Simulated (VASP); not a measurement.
# AlInSb2 (P1) in VASP: single point with PBEsol

Aim: the single point of AlInSb2 with PBEsol.

Program: VASP 6.6.1. These are calculated values, not measurements. Logs are shortened: lines on timing, memory, paths and dates and some standing lists are left out, and cuts for length are marked.

### Step 1. The cell of the first run

The typed cell holds 4 atoms: a = 4.610 Å, b = 6.520 Å, c = 4.386 Å, α = 90.00°, β = 90.00°, γ = 90.00°.

### Step 2. Single point, PBEsol, collinear spin

INCAR

```
ALGO     = Normal         # electronic algorithm
EDIFF    = 1E-6           # SCF threshold, eV
ENCUT    = 400            # plane-wave cutoff, eV
GGA      = PS             # functional
GGA_COMPAT= F            
ISIF     = 2              # what is computed and relaxed
ISMEAR   = -1             # smearing method
ISPIN    = 2              # spin polarisation
LASPH    = T              # aspherical terms in the spheres
LCHARG   = T              # write CHGCAR
LELF     = T              # ELF
LORBIT   = 11             # projections on sites
LREAL    = F              # projectors in reciprocal space
LVHAR    = T            
LWAVE    = F              # write WAVECAR
MAGMOM   = 1 1 1 1        # initial moments
NBANDS   = 25             # bands
NELM     = 200            # most SCF steps
PREC     = Accurate       # precision mode
SIGMA    = 0.05           # smearing width, eV
```

KPOINTS

```
k-points
0
Gamma
  4 3 4
```

POSCAR

```
AlInSb2
1.0
    3.2600430000     -3.2600430000      0.0000000000
    0.0000000000      0.0000000000      6.5200850000
   -3.1013010000     -3.1013010000      0.0000000000
In Sb Al
1 2 1
Direct
    0.9970850000      0.0247360000      0.9833570000
    0.9775890000      0.2658750000      0.5030780000
    0.5236510000      0.7595820000      0.9862740000
    0.4924550000      0.5021310000      0.5578900000
```

Potentials or basis: VASP PAW PBE potentials, release 64 (In_d, Sb, Al).

Started as:

```
$ cat potpaw_PBE.64/In_d/POTCAR potpaw_PBE.64/Sb/POTCAR potpaw_PBE.64/Al/POTCAR > POTCAR
$ mpirun -np 1 vasp_std > vasp.out
```

OUTCAR:

```text
EDIFF = 1E-6
   ENCUT = 400
   GGA = PS
   ISIF = 2
   ISMEAR = -1
   ISPIN = 2
   LASPH = T
   LORBIT = 11
   LREAL = F
   NELM = 200
   PREC = Accurate

 ion  position               nearest neighbor table
   1  0.997  0.025  0.983-   2 2.63   2 2.77   3 2.78   3 2.98
   2  0.978  0.266  0.503-   1 2.63   4 2.73   1 2.77   4 2.84
   3  0.524  0.760  0.986-   4 2.52   1 2.78   1 2.98   4 3.02
   4  0.492  0.502  0.558-   3 2.52   2 2.73   2 2.84   3 3.02

  LATTYP: Found a simple orthorhombic cell.
 ALAT       =     4.3859019352
 B/A-ratio  =     1.0511856153
 C/A-ratio  =     1.4866007258

  Lattice vectors:

 A1 = (  -3.1013010000,  -3.1013010000,   0.0000000000)
 A2 = (   3.2600430000,  -3.2600430000,   0.0000000000)
 A3 = (   0.0000000000,   0.0000000000,   6.5200850000)

Analysis of symmetry for initial positions (statically):
=====================================================================
 Subroutine PRICEL returns:
 Original cell was already a primitive cell.

 Routine SETGRP: Setting up the symmetry group for a
 simple orthorhombic supercell.

 Subroutine GETGRP returns: Found  1 space group operations
 (whereof  1 operations were pure point group operations)
 out of a pool of  8 trial point group operations.

The static configuration has the point symmetry C_1 .

Analysis of symmetry for dynamics (positions and initial velocities):
=====================================================================
 Subroutine PRICEL returns:
 Original cell was already a primitive cell.

 Routine SETGRP: Setting up the symmetry group for a
 simple orthorhombic supercell.

 Subroutine GETGRP returns: Found  1 space group operations
 (whereof  1 operations were pure point group operations)
 out of a pool of  8 trial point group operations.

The dynamic configuration has the point symmetry C_1 .

Analysis of structural, dynamic, and magnetic symmetry:
=====================================================================
 Subroutine PRICEL returns:
 Original cell was already a primitive cell.

 Routine SETGRP: Setting up the symmetry group for a
 simple orthorhombic supercell.

 Subroutine GETGRP returns: Found  1 space group operations
 (whereof  1 operations were pure point group operations)
 out of a pool of  8 trial point group operations.

The overall configuration has the point symmetry C_1 .

 Subroutine INISYM returns: Found  1 space group operations
 (whereof  1 operations are pure point group operations),
 and found     1 'primitive' translations

----------------------------------------------------------------------------------------

                                     Primitive cell

  volume of cell :     131.8410

  direct lattice vectors                    reciprocal lattice vectors
     3.260043000 -3.260043000  0.000000000     0.153372210 -0.153372210  0.000000000
     0.000000000  0.000000000  6.520085000     0.000000000  0.000000000  0.153372234
    -3.101301000 -3.101301000  0.000000000    -0.161222661 -0.161222661  0.000000000

  length of vectors
     4.610397025  6.520085000  4.385901935     0.216901060  0.153372234  0.228003274

  position of ions in fractional coordinates (direct lattice)
     0.997085000  0.024736000  0.983357000
     0.977589000  0.265875000  0.503078000
     0.523651000  0.759582000  0.986274000
     0.492455000  0.502131000  0.557890000

  ion indices of the primitive-cell ions
   primitive index   ion index
                 1           1
                 2           2
                 3           3
                 4           4

----------------------------------------------------------------------------------------

 KPOINTS: k-points

Automatic generation of k-mesh.
 Grid dimensions read from file:
 generate k-points for:    4    3    4

 Generating k-lattice:

  Cartesian coordinates                     Fractional coordinates (reciprocal lattice)
     0.038343053 -0.038343053  0.000000000     0.250000000  0.000000000  0.000000000
     0.000000000  0.000000000  0.051124078     0.000000000  0.333333333  0.000000000
    -0.040305665 -0.040305665  0.000000000     0.000000000  0.000000000  0.250000000

  Length of vectors
     0.054225265  0.051124078  0.057000818

  Shift w.r.t. Gamma in fractional coordinates (k-lattice)
     0.000000000  0.000000000  0.000000000

 Subroutine IBZKPT returns following result:
 ===========================================

 Found     26 irreducible k-points:

 Following reciprocal coordinates:
            Coordinates               Weight
  0.000000  0.000000  0.000000      1.000000
  0.250000  0.000000  0.000000      2.000000
  0.500000  0.000000  0.000000      1.000000
  0.000000  0.333333  0.000000      2.000000
  0.250000  0.333333  0.000000      2.000000
  0.250000 -0.333333  0.000000      2.000000
[... 16 lines left out ...]
  0.000000  0.333333  0.500000      2.000000
  0.250000  0.333333  0.500000      2.000000
 [... further k-points ...]
   k-points           NKPTS =     26   k-points in BZ     NKDIM =     26   number of bands    NBANDS=     25
   number of dos      NEDOS =    301   number of ions     NIONS =      4
   total plane-waves  NPLWV =  43200
   dimension x,y,z NGX =    30 NGY =   48 NGZ =   30
   dimension x,y,z NGXF=    60 NGYF=   96 NGZF=   60
   ions per type =               1   2   1
   NGX,Y,Z   is equivalent  to a cutoff of  10.82, 12.24, 11.37 a.u.
   NGXF,Y,Z  is equivalent  to a cutoff of  21.64, 24.48, 22.74 a.u.
 SYSTEM =  unknown system
   PREC   = accura    normal or accurate (medium, high low for compatibility)
   ISTART =      0    job   : 0-new  1-cont  2-samecut
   ICHARG =      2    charge: 1-file 2-atom 10-const
   ISPIN  =      2    spin polarized calculation?
   LNONCOLLINEAR =      F non collinear calculations
   LSORBIT =      F    spin-orbit coupling
   LASPH  =      T    aspherical Exc in radial PAW
   ENCUT  =  400.0 eV  29.40 Ry    5.42 a.u.   7.52 10.63  7.15*2*pi/ulx,y,z
   NELM   =    200;   NELMIN=  2; NELMDL= -5     # of ELM steps
   EDIFF  = 0.1E-05   stopping-criterion for ELM
   LREAL  =      F    real-space projection
[... 7 lines left out ...]
   TEBEG  =    0.0;   TEEND  =   0.0 temperature during run
   PSTRESS=    0.0 pullay stress
   NELECT =      26.0000    total number of electrons
   NUPDOWN=      -1.0000    fix difference up-down
   EMIN   =  10.00;   EMAX   =-10.00  energy-range for DOS
   EFERMI =   0.00;   METHOD = LEGACY
   ISMEAR =    -1;   SIGMA  =   0.05  broadening in eV -4-tet -1-fermi 0-gaus
   EFERMI_NEDOS =   21; number of points for ismear=-14 and -15
   IALGO  =     38    algorithm
   IMIX   =      4    mixing-type and parameters
     AMIX     =   0.40;   BMIX     =  1.00
     AMIX_MAG =   1.60;   BMIX_MAG =  1.00
  volume/ion in A,a.u.               =      32.96       222.43
  Fermi-wavevector in a.u.,A,eV,Ry     =   0.952904  1.800727 12.354442  0.908026
  Thomas-Fermi vector in A             =   2.081510
   LORBIT       =     11    0 simple, 1 ext, 2 COOP (PROOUT), +10 PAW based schemes
   GGA     = PS    functional components
   LHFCALC =     F    Hartree Fock is set to
   AEXX    =    0.0000 exact exchange contribution
   IVDW    =     0    specifies the selected vdW correction
   LEPSILON=     F    determine dielectric tensor
   LRPA    =     F    only Hartree local field effects (RPA)
 spin polarized calculation
  energy-cutoff  :      400.00
  volume of cell :      131.84
 maximum number of plane-waves:      2426
   NGX = 15   NGY = 21   NGZ = 15

 number of electron      26.0000000 magnetization       0.0020210

 number of electron      26.0000000 magnetization      -0.0000350

 Free energy of the ion-electron system (eV)
  ---------------------------------------------------
  ext. energy  EPLUGINS =         0.00000000
  ---------------------------------------------------
  free energy    TOTEN  =       -15.87879128 eV

  energy without entropy =      -15.87695474  energy(sigma->0) =      -15.87787301

 E-fermi :   4.6819     XC(G=0):  -8.6464

 val. band max:        4.5801810089   @ k =   0.0000   0.0000   0.0000
 cond. band min:       4.7741841181   @ k =   0.0000   0.0000   0.0000
 fundamental gap:      0.1940031092
 Fermi energy:         4.6819489387

 spin component 1

 k-point     1 :       0.0000    0.0000    0.0000
  band No.  band energies     occupation
      1     -10.1600      1.00000
      2     -10.0858      1.00000
      3     -10.0357      1.00000
      4     -10.0033      1.00000
      5      -9.9878      1.00000
      6      -6.1677      1.00000
[... 17 lines left out ...]
     24      12.7800      0.00000
     25      13.1152      0.00000

 k-point     2 :       0.2500    0.0000    0.0000
  band No.  band energies     occupation
      1     -10.1520      1.00000
      2     -10.0855      1.00000
      3     -10.0489      1.00000
      4      -9.9983      1.00000
      5      -9.9911      1.00000
      6      -5.8590      1.00000
[... 17 lines left out ...]
     24      11.6728      0.00000
     25      12.0031      0.00000
[... 586 lines left out ...]
     24      12.2259      0.00000
     25      12.7025      0.00000

 k-point    24 :       0.2500    0.3333    0.5000
  band No.  band energies     occupation
      1     -10.1755      1.00000
      2     -10.0772      1.00000
      3     -10.0269      1.00000
      4     -10.0044      1.00000
      5      -9.9942      1.00000
      6      -4.6556      1.00000
[... 17 lines left out ...]
     24      13.3333      0.00000
     25      13.5987      0.00000

 [... further k-points ...]

 spin component 2

 k-point     1 :       0.0000    0.0000    0.0000
  band No.  band energies     occupation
      1     -10.1600      1.00000
      2     -10.0858      1.00000
      3     -10.0357      1.00000
      4     -10.0033      1.00000
      5      -9.9878      1.00000
      6      -6.1677      1.00000
[... 17 lines left out ...]
     24      12.7800      0.00000
     25      13.1141      0.00000

 k-point     2 :       0.2500    0.0000    0.0000
  band No.  band energies     occupation
      1     -10.1520      1.00000
      2     -10.0855      1.00000
      3     -10.0489      1.00000
      4      -9.9983      1.00000
      5      -9.9911      1.00000
      6      -5.8590      1.00000
[... 17 lines left out ...]
     24      11.6728      0.00000
     25      12.0031      0.00000
[... 586 lines left out ...]
     24      12.2259      0.00000
     25      12.7025      0.00000

 k-point    24 :       0.2500    0.3333    0.5000
  band No.  band energies     occupation
      1     -10.1755      1.00000
      2     -10.0772      1.00000
      3     -10.0269      1.00000
      4     -10.0044      1.00000
      5      -9.9942      1.00000
      6      -4.6556      1.00000
[... 17 lines left out ...]
     24      13.3333      0.00000
     25      13.5987      0.00000

 [... further k-points ...]

------------------------ aborting loop because EDIFF is reached ----------------------------------------

  FORCE on cell =-STRESS in cart. coord.  units (eV):
  Direction    XX          YY          ZZ          XY          YZ          ZX
  --------------------------------------------------------------------------------------
  -------------------------------------------------------------------------------------
  Total        0.2039600      0.4685237     -0.3123074      2.7793458     -0.6398974     -0.1400765
  in kB        2.4785924      5.6936617     -3.7952672     33.7755680     -7.7762544     -1.7022581
  external PRESSURE =       1.4589957 kB  Pullay stress =       0.0000000 kB

 VOLUME and BASIS-vectors are now :
 -----------------------------------------------------------------------------
  energy-cutoff  :      400.00
  volume of cell :      131.84
      direct lattice vectors                 reciprocal lattice vectors
     3.260043000 -3.260043000  0.000000000     0.153372210 -0.153372210  0.000000000
     0.000000000  0.000000000  6.520085000     0.000000000  0.000000000  0.153372234
    -3.101301000 -3.101301000  0.000000000    -0.161222661 -0.161222661  0.000000000

 POSITION                                       TOTAL-FORCE (eV/Angst)
 -----------------------------------------------------------------------------------
      0.20085     -6.30023      0.16128        -0.048127     -0.942170     -1.227385
      1.62679     -4.74718      1.73353         0.727543      0.207835      1.358302
     -1.35161     -4.76586      4.95254        -1.673302     -0.624223      0.123793
     -0.12476     -3.33561      3.27394         0.993885      1.358559     -0.254709
 -----------------------------------------------------------------------------------
    total drift:                               -0.000048     -0.000051      0.000377

  FREE ENERGIE OF THE ION-ELECTRON SYSTEM (eV)
  ---------------------------------------------------
  free  energy   TOTEN  =       -15.8787912812 eV

  energy  without entropy=      -15.8769547394  energy(sigma->0) =      -15.87787301

 total charge

# of ion       s       p       d       tot
------------------------------------------
    1        0.874   0.743   9.869  11.486
    2        1.130   1.367   0.022   2.520
    3        1.132   1.344   0.019   2.495
    4        0.425   0.318   0.000   0.743
--------------------------------------------------
tot          3.561   3.772   9.910  17.244

 magnetization (x)

# of ion       s       p       d       tot
------------------------------------------
    1       -0.000  -0.000   0.000  -0.000
    2       -0.000   0.000   0.000   0.000
    3       -0.000   0.000   0.000   0.000
    4        0.000  -0.000   0.000   0.000
--------------------------------------------------
tot         -0.000   0.000   0.000   0.000
```

Run time: 2.5 min. Hardware: 1 thread of Intel Xeon 8259CL, shared host; peak memory 0.28 GiB.

What came out:

```
Free energy                                           : -15.8788 eV
Pressure                                              : 0.1 GPa
Largest force                                         : 1.790 eV/Å
Band gap on the k mesh                                : 0.19 eV
Net moment                                            : 0.00 μB per cell
Valence electrons inside the program's atomic spheres : In 11.49; Sb 2.52, 2.50; Al 0.74
```

Forces in eV/Å, atoms in the order of the input:
```
In  -0.048 -0.942 -1.227
Sb   0.728  0.208  1.358
Sb  -1.673 -0.624  0.124
Al   0.994  1.359 -0.255
```

Levels at points of the mesh, in eV from the valence-band top:
Spin up:
| k point | band 11 | band 12 | band 13 | band 14 | band 15 | band 16 |
| --- | --- | --- | --- | --- | --- | --- |
| (0.00, 0.00, 0.00) | -0.49 | -0.20 | 0.00 | 0.19 | 1.02 | 1.34 |
| (0.50, 0.00, 0.00) | -2.84 | -1.12 | -0.62 | 2.04 | 2.22 | 3.99 |
| (0.00, 0.00, 0.50) | -2.78 | -1.47 | -0.80 | 1.57 | 2.04 | 3.75 |
| (0.50, 0.00, 0.50) | -2.47 | -2.34 | -2.09 | 0.72 | 0.80 | 1.30 |
Spin down:
| k point | band 11 | band 12 | band 13 | band 14 | band 15 | band 16 |
| --- | --- | --- | --- | --- | --- | --- |
| (0.00, 0.00, 0.00) | -0.49 | -0.20 | 0.00 | 0.19 | 1.02 | 1.34 |
| (0.50, 0.00, 0.00) | -2.84 | -1.12 | -0.62 | 2.04 | 2.22 | 3.99 |
| (0.00, 0.00, 0.50) | -2.78 | -1.47 | -0.80 | 1.57 | 2.04 | 3.75 |
| (0.50, 0.00, 0.50) | -2.47 | -2.34 | -2.09 | 0.72 | 0.80 | 1.30 |

Caveat: semilocal functionals underestimate gaps, and a narrow one can read as zero; the PAW data sets were made with another functional, which shifts forces and pressure a little; spin-orbit coupling is left out, which moves the levels of the heavy elements. A k mesh can miss the band edges.
